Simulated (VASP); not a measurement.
Set up this calculation in VASP 6.6.1, as the native input.

| Property | Result |
| --- | --- |
| Task | relaxation of cell and atoms |
| Functional | r2SCAN |
| Potentials or basis | VASP PAW PBE potentials, release 64 (Co, Si) |
| Cutoff | 600 eV |
| k mesh | 14 × 14 × 14 |
| Occupations | gaussian, width 0.1 eV |
| Spin | no spin polarisation |
| Dipole correction | no |
| Further INCAR settings | ALGO = Normal; EDIFF = 1e-06; IBRION = 2; EDIFFG = -0.002; NSW = 100; ISIF = 3 |

The system is CoSi2.

```
Co Si
1.0
     0.00000    2.67800    2.67800
     2.67800    0.00000    2.67800
     2.67800    2.67800    0.00000
Co Si
1 2
Direct
  0.00000 0.00000 0.00000
  0.25000 0.25000 0.25000
  0.75000 0.75000 0.75000
```

The input as run:

POSCAR

```
CoSi2
1.0
    0.0000000000      2.6780000000      2.6780000000
    2.6780000000      0.0000000000      2.6780000000
    2.6780000000      2.6780000000      0.0000000000
Co Si
1 2
Direct
    0.0000000000      0.0000000000      0.0000000000
    0.2500000000      0.2500000000      0.2500000000
    0.7500000000      0.7500000000      0.7500000000
```

INCAR.step1

```
ALGO = Normal ; EDIFF = 1E-4
ENCUT = 600 ; GGA = PE
ISMEAR = 0 ; LASPH = True
LCHARG = False ; LREAL = False
LWAVE = True ; NELM = 100
PREC = Accurate ; SIGMA = 0.1
```

INCAR.step2

```
ALGO = Normal ; EDIFF = 1E-6
EDIFFG = -0.002 ; ENCUT = 600
IBRION = 2 ; ISIF = 3
ISMEAR = 0 ; ISTART = 1
LASPH = True ; LCHARG = False
LMIXTAU = True ; LREAL = False
LWAVE = False ; METAGGA = R2SCAN
NELM = 100 ; NSW = 100
PREC = Accurate ; SIGMA = 0.1
```

KPOINTS

```
k-points
0
Gamma
  14 14 14
```

Potentials or basis: VASP PAW PBE potentials, release 64 (Co, Si).

Launch:

```sh
$ cat potpaw_PBE.64/Co/POTCAR potpaw_PBE.64/Si/POTCAR > POTCAR
$ cp INCAR.step1 INCAR
$ mpirun -np 1 vasp_std > vasp.out
$ cp INCAR.step2 INCAR
$ mpirun -np 1 vasp_std > vasp.out
```

Results of the run:

* Relaxed volume: 12.50 Å³/atom
* Relaxed cell: a = 3.757 Å, b = 3.757 Å, c = 3.757 Å, α = 60.00°, β = 60.00°, γ = 60.00°
* Space group after relaxing (to 0.1 Å): Fm-3m (No. 225)
* Energy gained by relaxing: 4.3 meV/atom
* Ionic steps: 3
* Pressure after relaxing: 0.0 GPa
* Band gap on the k mesh: zero (an odd number of electrons rules out a gap without spin polarisation)

Caveat: the PAW data sets were made with another functional, which shifts forces and pressure a little; the run has no spin polarisation.

Run time: 7.6 min on 1 thread of Intel(R) Xeon(R) 6975P-C (Granite Rapids) (shared host), peak memory 0.23 GiB.
